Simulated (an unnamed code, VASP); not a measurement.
# One calculation of NbSi, two programs

```
Nb Si
1.0
     3.15644    0.00000    0.00000
     0.00000    3.15644    0.00000
     0.00000    0.00000    3.15644
Nb Si
1 1
Cartesian
  0.0000 0.0000 0.0000
  1.5782 1.5782 1.5782
```

Alike in both runs: task relaxation of cell and atoms; functional r2SCAN; k mesh 8 × 8 × 8; occupations fermi-dirac, width 0.05 eV; no spin polarisation; Hubbard terms Nb d U = 2.0 eV.

|  | VASP | unnamed code |
| --- | --- | --- |
| version | VASP 6.6.1 | unnamed code |
| potentials or method | VASP PAW PBE potentials, release 64 (Nb_sv, Si) | unnamed-code PAW |
| plane-wave cutoff (eV) | 600 | 500 |
| valence electrons in the cell | 17 | 17 |

```tsv
	VASP	unnamed code	unnamed code less VASP
gap on the k mesh at the Fermi level, each at its own relaxed structure (eV)	none	none	-
relaxed volume (Å³/atom)	15.81	15.63	-0.183
relaxed length of the cell vector where the two differ most in proportion (Å)	3.162	3.150	-0.0122
```

VASP's potentials were made for PBE, not for r2SCAN. The programs project onto different local orbitals, so the same U acts differently, and such runs can settle in different states. A gap of «none» marks a metal or a gap that the smearing closes.

Noted on the unnamed code's run: the plane-wave basis is chosen anew once the cell has moved, so the energies of steps on either side of that aren't comparable.

Time and hardware:

|  | VASP | unnamed code |
| --- | --- | --- |
| wall time | not given | 5.5 s |
| run on | 1 core | 2 threads |
| processor | Intel Xeon Platinum 8488C (Sapphire Rapids) | Arm Neoverse V2 |
| launch command | `mpirun -np 1 vasp_std > vasp.out` | `dft run input.yaml --threads 2 --pin off --max-ram 5632MiB --backend cpu --events-out ev --progress --plain --runs-dir out` |

Each run was timed once on a host shared with other jobs, which can slow it. The unnamed code's time covers its whole relaxation, of 4 steps. The unnamed code was a development build.
